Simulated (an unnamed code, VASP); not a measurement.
TaN: VASP beside the unnamed code

The input INCAR:

```
SYSTEM = TaN
PREC = Accurate
ENCUT = 600
EDIFF = 1E-6
ISMEAR = -1
SIGMA = 0.02
LREAL = .FALSE.
LASPH = .TRUE.
NELM = 120
ALGO = Normal
ISIF = 2
LWAVE = .FALSE.
LCHARG = .TRUE.
LELF = .TRUE.
LVHAR = .TRUE.
NBANDS = 15
GGA_COMPAT = .FALSE.
```

KPOINTS

```
regular mesh
0
G
  12 12 10
  0 0 0
```

POSCAR

```
TaN
1.0
    2.9379988584      0.0000000000      0.0000000000
   -1.4689994292      2.5443816477      0.0000000000
    0.0000000000      0.0000000000      2.9406600000
Ta N
1 1
Direct
    0.3333333333      0.6666666667      0.5000000000
    0.0000000000      0.0000000000      0.0000000000
```

Input for the unnamed code:

```yaml
crystal:
  lattice:
    - [2.9379988584, 0.0, 0.0]
    - [-1.4689994292, 2.5443816477, 0.0]
    - [0.0, 0.0, 2.94066]
  atoms:
    - { symbol: Ta, position: [0.3333333333, 0.6666666667, 0.5] }
    - { symbol: "N", position: [0.0, 0.0, 0.0] }
kpoints:
  mp_grid: { grid: [12, 12, 10] }
  band_path:
    path:
      - [0.0, 0.0, 0.0]
      - [0.5, 0.0, 0.0]
      - [0.3333333333, 0.3333333333, 0.0]
      - [0.0, 0.0, 0.0]
      - [0.0, 0.0, 0.5]
      - [0.5, 0.0, 0.5]
      - [0.3333333333, 0.3333333333, 0.5]
      - [0.0, 0.0, 0.5]
      - [0.5, 0.0, 0.5]
    npoints: 5
scf:
  occupations: { method: fermi_dirac, width: 0.02 }
hamiltonian:
  xc: lda
  pseudopotentials: { kind: all_electron, lapw: { basis_error: 0.00025 } }
output:
  forces: true
  stress: true
  eigenvalues: true
```

Change from the starting cell: zz strain of +2 %.

Alike in both runs: task single point; functional LDA; k mesh 12 × 12 × 10; occupations fermi-dirac, width 0.02 eV; no spin polarisation.

```csv
,VASP,unnamed code
version,VASP 6.6.1,unnamed code
potentials or method,"VASP PAW LDA potentials, release 64 (Ta_pv, N), cutoff 600 eV","all-electron LAPW, scalar-relativistic"
```

The unnamed code gave:

```
pressure (GPa)                                                : -18.1
traceless stress, the component that is largest in VASP (GPa) : -9.52
```

**Question.** Which values does VASP return?

**Answer.** Pressure (GPa): -16.7; traceless stress, the component that is largest in VASP (GPa): -9.44.

LDA's correlation is that of Perdew and Zunger in VASP and of Perdew and Wang (1992) in the unnamed code. The unnamed code ran all-electron here, and VASP with PAW potentials.

Spin-orbit coupling is off throughout.

How long it took:

|  | VASP | unnamed code |
| --- | --- | --- |
| wall time | not given | 49 s |
| run on | 1 core | 1 thread |
| processor | Intel Xeon 8481C | Intel Xeon Platinum 8488C (Sapphire Rapids) |
| launch command | `mpirun -np 1 vasp_std > vasp.out` | `dft run input.yaml --threads 1 --pin off --max-ram 3072MiB --backend cpu --events-out ev --progress --plain --runs-dir out` |

Each time is that of a single run on a host shared with other jobs, which can slow it. A run may also have computed things that aren't shown. The unnamed code was a development build. These times show the scale of the cost.
